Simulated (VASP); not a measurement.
# BaTiO3 (Cm) in VASP: further runs, part 2 of 2

VASP 6.6.1. Earlier steps stand in the parts before.

## Step 4: Single point, PBE+U (atom 3 (O) moved +0.040 Å towards its neighbour atom 2 (Ti) at 2.011 Å)

Contents of INCAR:

```
ALGO = Normal
EDIFF = 1E-6
ENCUT = 520
GGA = PE
ISIF = 2
ISMEAR = 0
LASPH = T
LCHARG = T
LDAU = T
LDAUJ = 0 0 0
LDAUL = -1 2 -1
LDAUPRINT = 1
LDAUTYPE = 2
LDAUU = 0 4 0
LELF = T
LMAXMIX = 4
LREAL = F
LVHAR = T
LWAVE = F
NBANDS = 28
NELM = 150
PREC = Accurate
SIGMA = 0.05
```

Contents of KPOINTS:

```
k-points
0
Gamma
  6 6 6
```

Contents of POSCAR:

```
BaTiO3
1.0
    4.0082194746      0.0000000000      0.0000000000
    0.0000000000      2.8732814721      2.8859183788
    0.0000000000     -2.8732814721      2.8859183788
Ba Ti O
1 1 3
Direct
    0.0000000000      0.0080771845      0.0080771845
    0.5000000000      0.5197092871      0.5197092871
   -0.0099470140      0.4921855120      0.4921855120
    0.5000000000      0.4938075372      0.9829991522
    0.5000000000      0.9829991522      0.4938075372
```

Potentials or basis: VASP PAW PBE potentials, release 64 (Ba_sv, Ti_sv, O).

Launch:

```sh
cat potpaw_PBE.64/Ba_sv/POTCAR potpaw_PBE.64/Ti_sv/POTCAR potpaw_PBE.64/O/POTCAR > POTCAR
mpirun -np 1 vasp_std > vasp.out
```

OUTCAR:

```text
EDIFF = 1E-6
   ENCUT = 520
   GGA = PE
   ISIF = 2
   ISMEAR = 0
   LASPH = T
   LREAL = F
   NELM = 150
   PREC = Accurate

 ion  position               nearest neighbor table
   1  0.000  0.008  0.008-   3 2.79   4 2.82   5 2.82   4 2.82   5 2.82   3 2.88   3 2.88   5 2.90
                             4 2.90   5 2.90   4 2.90   3 2.98   2 3.46   2 3.46   2 3.50   2 3.50
   2  0.500  0.520  0.520-   4 1.89   5 1.89   3 1.97   3 2.05   5 2.19   4 2.19   1 3.46   1 3.46
                             1 3.50   1 3.50   1 3.50   1 3.50   1 3.57   1 3.57
   3  0.990  0.492  0.492-   2 1.97   2 2.05   1 2.79   1 2.88   1 2.88   1 2.98
   4  0.500  0.494  0.983-   2 1.89   2 2.19   1 2.82   1 2.82   1 2.90   1 2.90
   5  0.500  0.983  0.494-   2 1.89   2 2.19   1 2.82   1 2.82   1 2.90   1 2.90

  LATTYP: Found a base centered orthorhombic cell.
 ALAT       =     5.7465629442
 B/A-ratio  =     1.0043980748
 C/A-ratio  =     0.6974985767

  Lattice vectors:

 A1 = (   0.0000000000,   2.8732814721,  -2.8859183788)
 A2 = (   0.0000000000,   2.8732814721,   2.8859183788)
 A3 = (   4.0082194746,   0.0000000000,   0.0000000000)

Analysis of symmetry for initial positions (statically):
=====================================================================
 Subroutine PRICEL returns:
 Original cell was already a primitive cell.

 Routine SETGRP: Setting up the symmetry group for a
 base centered orthorhombic supercell.

 Subroutine GETGRP returns: Found  2 space group operations
 (whereof  2 operations were pure point group operations)
 out of a pool of  8 trial point group operations.

The static configuration has the point symmetry C_1h.

Analysis of symmetry for dynamics (positions and initial velocities):
[... 187 lines left out ...]
  o =  0.1125  v =  0.0000  0.0000 -0.8962  0.0033 -0.4436  0.0000  0.0000  0.0000  0.0000  0.0000      0.0000  0.0000  0.0000  0.0000  0.0000  0.0000  0.0000  0.0000  0.0000  0.0000
  o =  0.2363  v =  0.0000  0.0000 -0.4435 -0.0200  0.8960  0.0000  0.0000  0.0000  0.0000  0.0000      0.0000  0.0000  0.0000  0.0000  0.0000  0.0000  0.0000  0.0000  0.0000  0.0000
  o =  0.2363  v =  0.0000  0.0000  0.0000  0.0000  0.0000  0.0000  0.0000 -0.4435 -0.0200  0.8960      0.0000  0.0000  0.0000  0.0000  0.0000  0.0000  0.0000  0.0000  0.0000  0.0000
  o =  0.2427  v = -0.0081  1.0000  0.0000  0.0000  0.0000  0.0000  0.0000  0.0000  0.0000  0.0000      0.0000  0.0000  0.0000  0.0000  0.0000  0.0000  0.0000  0.0000  0.0000  0.0000
  o =  0.2427  v =  0.0000  0.0000  0.0000  0.0000  0.0000 -0.0081  1.0000  0.0000  0.0000  0.0000      0.0000  0.0000  0.0000  0.0000  0.0000  0.0000  0.0000  0.0000  0.0000  0.0000

 number of electron      40.0000002 magnetization

 Free energy of the ion-electron system (eV)
  ---------------------------------------------------
  ext. energy  EPLUGINS =         0.00000000
  ---------------------------------------------------
  free energy    TOTEN  =       -37.30051728 eV

  energy without entropy =      -37.30051728  energy(sigma->0) =      -37.30051728

 E-fermi :   4.0839     XC(G=0): -11.0631

 val. band max:        3.6907600337   @ k =   0.5000   0.5000   0.5000
 cond. band min:       6.1983402549   @ k =   0.0000   0.0000   0.0000
 fundamental gap:      2.5075802212
 Fermi energy:         4.0839382119

 k-point     1 :       0.0000    0.0000    0.0000
  band No.  band energies     occupation
      1     -53.9365      2.00000
      2     -30.1309      2.00000
      3     -30.1207      2.00000
      4     -30.0892      2.00000
      5     -21.2472      2.00000
      6     -13.1711      2.00000
[... 733 lines left out ...]
     27      10.9876      0.00000
     28      11.9177      0.00000

 [... further k-points ...]

------------------------ aborting loop because EDIFF is reached ----------------------------------------

  FORCE on cell =-STRESS in cart. coord.  units (eV):
  Direction    XX          YY          ZZ          XY          YZ          ZX
  --------------------------------------------------------------------------------------
  -------------------------------------------------------------------------------------
  Total        1.4732607      1.5894137      1.4238785      0.0000000      0.0000000     -0.0383783
  in kB       35.5096569     38.3092659     34.3194107      0.0000000      0.0000000     -0.9250241
  external PRESSURE =      36.0461111 kB  Pullay stress =       0.0000000 kB

 VOLUME and BASIS-vectors are now :
 -----------------------------------------------------------------------------
  energy-cutoff  :      520.00
  volume of cell :       66.47
      direct lattice vectors                 reciprocal lattice vectors
     4.008219475  0.000000000  0.000000000     0.249487336  0.000000000  0.000000000
     0.000000000  2.873281472  2.885918379     0.000000000  0.174017062  0.173255073
     0.000000000 -2.873281472  2.885918379     0.000000000 -0.174017062  0.173255073

 POSITION                                       TOTAL-FORCE (eV/Angst)
 -----------------------------------------------------------------------------------
      0.00000      0.00000      0.04662        -0.047535     -0.000000     -0.042426
      2.00411      0.00000      2.99968        -0.015825     -0.000000     -0.584390
      3.96835      0.00000      2.84081         0.385796     -0.000000     -0.010115
      2.00411     -1.40559      4.26194        -0.161218     -0.318895      0.318466
      2.00411      1.40559      4.26194        -0.161218      0.318895      0.318466
 -----------------------------------------------------------------------------------
    total drift:                                0.000355     -0.000000     -0.000816

  FREE ENERGIE OF THE ION-ELECTRON SYSTEM (eV)
  ---------------------------------------------------
  free  energy   TOTEN  =       -37.3005172835 eV

  energy  without entropy=      -37.3005172835  energy(sigma->0) =      -37.30051728
```

It took 63 s on 1 thread of Intel Xeon 6975P-C (Granite Rapids), shared host; peak memory 0.26 GiB.

Results:

| Quantity | Value |
| --- | --- |
| Free energy | -37.3005 eV |
| Pressure | 3.6 GPa |
| Largest force | 0.585 eV/Å |
| Band gap on the k mesh | 2.51 eV (least direct gap 2.93 eV) |

Forces in eV/Å, atoms in the order of the input:
```
Ba  -0.048  0.000 -0.042
Ti  -0.016  0.000 -0.584
O    0.386  0.000 -0.010
O   -0.161 -0.319  0.318
O   -0.161  0.319  0.318
```

Eigenvalues of the final occupation matrices:
| site | spin | trace | eigenvalues |
| --- | --- | --- | --- |
| site 2 d | 1 | 0.81 | 0.11 0.11 0.11 0.24 0.24 |
| site 2 d | 2 | 0.81 | 0.11 0.11 0.11 0.24 0.24 |

Caveat: the cell differs from its parent crystal (atom 3 (O) moved +0.040 Å towards its neighbour atom 2 (Ti) at 2.011 Å); the cell stands under pressure; spin-orbit coupling is left out, which moves the levels of the heavy elements. A k mesh can miss the band edges.

## Step 5: The runs side by side

| cell | gap on the mesh (eV) | pressure (GPa) | largest force (eV/Å) |
| --- | --- | --- | --- |
| as given, atomic positions A | 2.55 | 4.0 | 0.80 |
| as given, atomic positions B | 2.52 | 3.7 | 0.60 |
| as given, atomic positions C | 2.51 | 3.6 | 0.58 |

Alike in all rows: task single point; level PBE+U; potentials or basis VASP PAW PBE potentials, release 64 (Ba_sv, Ti_sv, O); no spin polarisation; Ti d U = 4.0 eV; k mesh 6 × 6 × 6; cutoff (eV) 520; smearing gaussian 0.05 eV.

Caveats: the cell stands under pressure; spin-orbit coupling is left out, which moves the levels of the heavy elements.

Absolute energies hang on the potentials; compare differences alone.
